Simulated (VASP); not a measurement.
# MoN2 in VASP: a series of runs

The runs below take MoN2 through single point, relaxation of cell and atoms, with PBE, r2SCAN, LDA.

Everything below comes from runs of VASP 6.6.1. Logs are shortened: lines on timing, memory, paths and dates and some standing lists are left out, and cuts for length are marked.

### Step 1. The cell of the first run

The structure is tetragonal, space group P4/mbm (No. 127). The conventional cell has a = 4.348 Å, b = 4.348 Å, c = 2.767 Å, α = 90.00°, β = 90.00°, γ = 90.00°. Within 3.1 Å of Mo (site symmetry 4/m) lie 16 N at 2.24 to 3.04 Å and 6 Mo at 2.77 to 3.07 Å. N (site symmetry m2m) has 1 N at 1.37 Å within 1.8 Å.

### Step 2. Single point, PBE

The input, INCAR:

```
SYSTEM = MoN2
PREC = Accurate
ENCUT = 520
EDIFF = 1E-7
ISMEAR = -1
SIGMA = 0.05
LREAL = .False.
LASPH = .True.
NELM = 80
ALGO = Normal
ISIF = 2
LWAVE = .False.
LCHARG = .False.
GGA = PE
NBANDS = 33
```

The input, KPOINTS:

```
Automatic mesh
0
Gamma
  6 6 10
  0 0 0
```

The input, POSCAR:

```
MoN2
1.0
    4.3480530000      0.0000000000      0.0000000000
    0.0000000000      4.3480530000      0.0000000000
    0.0000000000      0.0000000000      2.7674600000
Mo N
2 4
Direct
    0.0000000000      0.0000000000      0.0000000000
    0.5000000000      0.5000000000      0.0000000000
    0.6116470000      0.8883530000      0.5000000000
    0.3883530000      0.1116470000      0.5000000000
    0.1116470000      0.6116470000      0.5000000000
    0.8883530000      0.3883530000      0.5000000000
```

Potentials or basis: VASP PAW PBE potentials, release 64 (Mo_sv, N).

On the command line:

```console
> cat potpaw_PBE.64/Mo_sv/POTCAR potpaw_PBE.64/N/POTCAR > POTCAR
> mpirun -np 1 vasp_std > vasp.out
```

OUTCAR:

```text
SYSTEM = MoN2
   PREC = Accurate
   ENCUT = 520
   EDIFF = 1E-7
   ISMEAR = -1
   LREAL = .False.
   LASPH = .True.
   NELM = 80
   ISIF = 2
   GGA = PE

 ion  position               nearest neighbor table
   1  0.000  0.000  0.000-   3 2.24   4 2.24   5 2.24   6 2.24   3 2.24   4 2.24   5 2.24   6 2.24
                             2 3.07   2 3.07   2 3.07   2 3.07
   2  0.500  0.500  0.000-   3 2.24   4 2.24   5 2.24   6 2.24   3 2.24   4 2.24   5 2.24   6 2.24
                             1 3.07   1 3.07   1 3.07   1 3.07
   3  0.612  0.888  0.500-   4 1.37   2 2.24   1 2.24   1 2.24   2 2.24
   4  0.388  0.112  0.500-   3 1.37   2 2.24   1 2.24   1 2.24   2 2.24
   5  0.112  0.612  0.500-   6 1.37   2 2.24   1 2.24   1 2.24   2 2.24
   6  0.888  0.388  0.500-   5 1.37   2 2.24   1 2.24   1 2.24   2 2.24

  LATTYP: Found a simple tetragonal cell.
 ALAT       =     4.3480530000
 C/A-ratio  =     0.6364825820

  Lattice vectors:

 A1 = (   4.3480530000,   0.0000000000,   0.0000000000)
 A2 = (   0.0000000000,   4.3480530000,   0.0000000000)
 A3 = (   0.0000000000,   0.0000000000,   2.7674600000)

Analysis of symmetry for initial positions (statically):
=====================================================================
 Subroutine PRICEL returns:
 Original cell was already a primitive cell.

 Routine SETGRP: Setting up the symmetry group for a
 simple tetragonal supercell.

 Subroutine GETGRP returns: Found 16 space group operations
 (whereof  8 operations were pure point group operations)
 out of a pool of 16 trial point group operations.

The static configuration has the point symmetry C_4h.
 The point group associated with its full space group is D_4h.

Analysis of symmetry for dynamics (positions and initial velocities):
=====================================================================
 Subroutine PRICEL returns:
 Original cell was already a primitive cell.

 Routine SETGRP: Setting up the symmetry group for a
 simple tetragonal supercell.

 Subroutine GETGRP returns: Found 16 space group operations
 (whereof  8 operations were pure point group operations)
 out of a pool of 16 trial point group operations.

The dynamic configuration has the point symmetry C_4h.
 The point group associated with its full space group is D_4h.

 Subroutine INISYM returns: Found 16 space group operations
 (whereof  8 operations are pure point group operations),
 and found     1 'primitive' translations

----------------------------------------------------------------------------------------

[... 103 lines left out ...]
   NSW    =      0    number of steps for IOM
   IBRION =     -1    ionic relax: 0-MD 1-quasi-New 2-CG
   NFREE  =      0    steps in history (QN), initial steepest desc. (CG)
   ISIF   =      2    stress and relaxation
   ISYM   =      2    0-nonsym 1-usesym 2-fastsym
   POTIM  = 0.5000    time-step for ionic-motion
   TEBEG  =    0.0;   TEEND  =   0.0 temperature during run
   PSTRESS=    0.0 pullay stress
   NELECT =      48.0000    total number of electrons
   NUPDOWN=      -1.0000    fix difference up-down
   EMIN   =  10.00;   EMAX   =-10.00  energy-range for DOS
   EFERMI =   0.00;   METHOD = LEGACY
   ISMEAR =    -1;   SIGMA  =   0.05  broadening in eV -4-tet -1-fermi 0-gaus
   EFERMI_NEDOS =   21; number of points for ismear=-14 and -15
   IALGO  =     38    algorithm
   IMIX   =      4    mixing-type and parameters
     AMIX     =   0.40;   BMIX     =  1.00
     AMIX_MAG =   1.60;   BMIX_MAG =  1.00
  volume/ion in A,a.u.               =       8.72        58.85
  Fermi-wavevector in a.u.,A,eV,Ry     =   1.590736  3.006056 34.428761  2.530443
  Thomas-Fermi vector in A             =   2.689385
   LORBIT       =      0    0 simple, 1 ext, 2 COOP (PROOUT), +10 PAW based schemes
   GGA     = PE    functional components
   LHFCALC =     F    Hartree Fock is set to
   AEXX    =    0.0000 exact exchange contribution
   IVDW    =     0    specifies the selected vdW correction
   LEPSILON=     F    determine dielectric tensor
   LRPA    =     F    only Hartree local field effects (RPA)
 non-spin polarized calculation
  energy-cutoff  :      520.00
  volume of cell :       52.32
 maximum number of plane-waves:      1444
   NGX = 17   NGY = 17   NGZ = 11

 number of electron      47.9999998 magnetization

 Free energy of the ion-electron system (eV)
  ---------------------------------------------------
  ext. energy  EPLUGINS =         0.00000000
  ---------------------------------------------------
  free energy    TOTEN  =       -54.70438398 eV

  energy without entropy =      -54.68463345  energy(sigma->0) =      -54.69450872

 E-fermi :  12.0686     XC(G=0): -13.6603

 val. band max:       12.0479419030   @ k =   0.1667   0.1667   0.3000
 cond. band min:      12.0744583794   @ k =   0.3333   0.0000   0.4000
 fundamental gap:      0.0265164764
 Fermi energy:        12.0686366071

 k-point     1 :       0.0000    0.0000    0.0000
  band No.  band energies     occupation
      1     -49.9989      2.00000
      2     -49.9402      2.00000
      3     -24.1738      2.00000
      4     -24.1738      2.00000
      5     -23.8438      2.00000
      6     -23.8438      2.00000
[... 853 lines left out ...]
     32      16.7490      0.00000
     33      20.2505      0.00000

 [... further k-points ...]

------------------------ aborting loop because EDIFF is reached ----------------------------------------

  FORCE on cell =-STRESS in cart. coord.  units (eV):
  Direction    XX          YY          ZZ          XY          YZ          ZX
  --------------------------------------------------------------------------------------
  -------------------------------------------------------------------------------------
  Total       -0.9070909     -0.9070909     -1.4375797      0.0000000     -0.0000000      0.0000000
  in kB      -27.7773237    -27.7773237    -44.0221757      0.0000000     -0.0000000      0.0000000
  external PRESSURE =     -33.1922744 kB  Pullay stress =       0.0000000 kB

 VOLUME and BASIS-vectors are now :
 -----------------------------------------------------------------------------
  energy-cutoff  :      520.00
  volume of cell :       52.32
      direct lattice vectors                 reciprocal lattice vectors
     4.348053000  0.000000000  0.000000000     0.229987997  0.000000000  0.000000000
     0.000000000  4.348053000  0.000000000     0.000000000  0.229987997  0.000000000
     0.000000000  0.000000000  2.767460000     0.000000000  0.000000000  0.361342169

 POSITION                                       TOTAL-FORCE (eV/Angst)
 -----------------------------------------------------------------------------------
      0.00000      0.00000      0.00000         0.000000      0.000000      0.000000
      2.17403      2.17403      0.00000         0.000000      0.000000      0.000000
      2.65947      3.86261      1.38373         0.108772     -0.108772     -0.000000
      1.68858      0.48545      1.38373        -0.108772      0.108772      0.000000
      0.48545      2.65947      1.38373         0.108772      0.108772      0.000000
      3.86261      1.68858      1.38373        -0.108772     -0.108772      0.000000
 -----------------------------------------------------------------------------------
    total drift:                               -0.000000     -0.000000     -0.000000

  FREE ENERGIE OF THE ION-ELECTRON SYSTEM (eV)
  ---------------------------------------------------
  free  energy   TOTEN  =       -54.7043839768 eV

  energy  without entropy=      -54.6846334537  energy(sigma->0) =      -54.69450872
```

OSZICAR:

```text
N       E                     dE             d eps       ncg     rms          rms(c)
DAV:   1     0.428719972485E+03    0.42872E+03   -0.27782E+04  3960   0.152E+03
DAV:   2    -0.417243195743E+02   -0.47044E+03   -0.44497E+03  4653   0.443E+02
DAV:   3    -0.626105200800E+02   -0.20886E+02   -0.20441E+02  4715   0.935E+01
DAV:   4    -0.629207053352E+02   -0.31019E+00   -0.30892E+00  4579   0.107E+01
DAV:   5    -0.629268294800E+02   -0.61241E-02   -0.61202E-02  4911   0.123E+00    0.397E+01
DAV:   6    -0.563469005027E+02    0.65799E+01   -0.36264E+01  4406   0.401E+01    0.115E+01
DAV:   7    -0.549015428847E+02    0.14454E+01   -0.70142E+00  4295   0.199E+01    0.987E+00
DAV:   8    -0.547123642108E+02    0.18918E+00   -0.78484E-01  4301   0.699E+00    0.149E+00
DAV:   9    -0.547051816336E+02    0.71826E-02   -0.34142E-02  4496   0.137E+00    0.318E-01
DAV:  10    -0.547045853908E+02    0.59624E-03   -0.66596E-03  4220   0.634E-01    0.174E-01
DAV:  11    -0.547043846140E+02    0.20078E-03   -0.69332E-04  4220   0.210E-01    0.311E-02
DAV:  12    -0.547043860321E+02   -0.14181E-05   -0.41482E-05  4409   0.444E-02    0.154E-02
DAV:  13    -0.547043838928E+02    0.21393E-05   -0.70787E-06  4329   0.215E-02    0.212E-03
DAV:  14    -0.547043839947E+02   -0.10192E-06   -0.32265E-07  3907   0.368E-03    0.130E-03
DAV:  15    -0.547043839768E+02    0.17917E-07   -0.52263E-08  2113   0.143E-03
   1 F= -.54704384E+02 E0= -.54694509E+02  d E =-.197505E-01
```

stdout:

```text
POSCAR found type information on POSCAR MoN
 POSCAR found :  2 types and       6 ions
 scaLAPACK will be used
 LDA part: xc-table for (Slater+PW92), standard interpolation
 POSCAR, INCAR and KPOINTS ok, starting setup
 FFT: planning ... GRIDC
 FFT: planning ... GRID_SOFT
 FFT: planning ... GRID
 WAVECAR not read
 entering main loop
```

Wall time 1.9 min (1 thread of Intel Xeon 8259CL, shared host); peak memory 0.22 GiB.

Results:

```yaml
Free_energy: -54.7044 eV
Pressure: -3.3 GPa
Largest_force: 0.154 eV/Å
Band_gap_on_the_k_mesh: zero (bands 24 and 25 overlap by 1.96 eV)
```

Forces on the atoms (eV/Å):
```
Mo   0.000  0.000  0.000
Mo   0.000  0.000  0.000
N    0.109 -0.109  0.000
N   -0.109  0.109  0.000
N    0.109  0.109  0.000
N   -0.109 -0.109  0.000
```

Stress tensor (GPa, compression positive):
```
-2.78  0.00  0.00
 0.00 -2.78  0.00
 0.00  0.00 -4.40
```

Levels at points of the mesh, in eV from the Fermi level:
```
           k point  band 20  band 21  band 22  band 23  band 24  band 25  band 26  band 27  band 28  band 29
(0.00, 0.00, 0.00)    -3.91    -2.99    -2.99    -2.26    -1.81     0.58     0.58     1.00     1.69     2.10
(0.50, 0.00, 0.00)    -4.22    -1.99    -1.99    -1.17    -1.17    -0.41    -0.41     2.13     2.13     3.21
(0.50, 0.50, 0.00)    -3.73    -0.82    -0.82     0.50     0.50     0.52     0.52     0.98     0.98     2.72
(0.00, 0.00, 0.50)    -2.71    -2.00    -2.00     0.72     1.07     2.06     2.13     2.30     2.30     2.82
(0.50, 0.00, 0.50)    -4.21    -2.51    -2.51    -1.04    -1.04     2.41     2.41     2.94     2.94     3.41
(0.50, 0.50, 0.50)    -5.33    -5.10    -5.10    -1.34    -1.34     2.38     2.38     3.27     3.27     4.05
```

Caveat: the cell stands under tension.

### Step 3. Single point, PBE (atoms moved at random)

The input, INCAR:

```
SYSTEM = MoN2
PREC = Accurate
ENCUT = 520
EDIFF = 1E-6
ISMEAR = -1
SIGMA = 0.05
LREAL = .FALSE.
LASPH = .TRUE.
NELM = 100
ALGO = Normal
ISIF = 2
LWAVE = .FALSE.
LCHARG = .FALSE.
GGA = PE
NBANDS = 33
```

The input, KPOINTS:

```
regular mesh
0
G
  6 6 10
  0 0 0
```

The input, POSCAR:

```
MoN2
1.0
    4.3480530000      0.0000000000      0.0000000000
    0.0000000000      4.3480530000      0.0000000000
    0.0000000000      0.0000000000      2.7674600000
Mo N
2 4
Direct
    0.0054570000      0.0144110000     -0.0105480000
    0.5038170000      0.5032590000     -0.0019910000
    0.6157790000      0.8857110000      0.4952830000
    0.3834860000      0.1159040000      0.4976280000
    0.1069550000      0.6130240000      0.5085940000
    0.8778680000      0.3894000000      0.4879290000
```

Potentials or basis: VASP PAW PBE potentials, release 64 (Mo_sv, N).

On the command line:

```console
> cat potpaw_PBE.64/Mo_sv/POTCAR potpaw_PBE.64/N/POTCAR > POTCAR
> mpirun -np 1 vasp_std > vasp.out
```

Wall time 5.3 min (1 thread of Intel Xeon 8259CL, shared host); peak memory 0.35 GiB.

It converged, with:

```yaml
Free_energy: -54.5911 eV
Pressure: -4.1 GPa
Largest_force: 1.360 eV/Å
Band_gap_on_the_k_mesh: zero (bands 24 and 25 overlap by 2.08 eV)
```

Forces in eV/Å, atoms in the order of the input:
```
Mo  -0.457 -1.154  0.071
Mo  -1.001 -0.054 -0.045
N   -0.794  0.773  0.060
N    0.763 -0.593 -0.094
N    0.379  0.417 -0.485
N    1.110  0.612  0.493
```

Stress tensor (GPa, compression positive):
```
-4.41  0.27 -0.18
 0.27 -3.96 -0.32
-0.18 -0.32 -3.97
```

Levels at points of the mesh, in eV from the Fermi level:
```csv
k point,band 22,band 23,band 24,band 25,band 26,band 27
"(0.00, 0.00, 0.00)",-2.88,-2.30,-1.63,0.54,0.58,1.00
"(0.50, 0.00, 0.00)",-1.94,-1.25,-1.09,-0.60,-0.28,2.15
"(0.00, 0.50, 0.00)",-1.98,-1.21,-1.17,-0.41,-0.28,2.07
"(0.50, 0.50, 0.00)",-0.89,0.21,0.37,0.51,0.55,0.96
"(0.00, 0.00, 0.50)",-1.99,0.71,0.95,2.04,2.17,2.33
"(0.50, 0.00, 0.50)",-2.38,-1.07,-1.01,2.40,2.47,2.93
"(0.00, 0.50, 0.50)",-2.38,-1.15,-0.92,2.39,2.51,3.02
"(0.50, 0.50, 0.50)",-4.82,-1.33,-1.30,2.36,2.37,3.30
```

Caveat: the cell differs from its parent crystal (atoms moved at random); the cell stands under tension; forces of over 1 eV/Å act on the atoms, so gaps and moduli don't describe the material at rest.

(Continued in part 2 of 3.)

The gap in the log of VASP goes by the Fermi energy; the results here count the filled bands.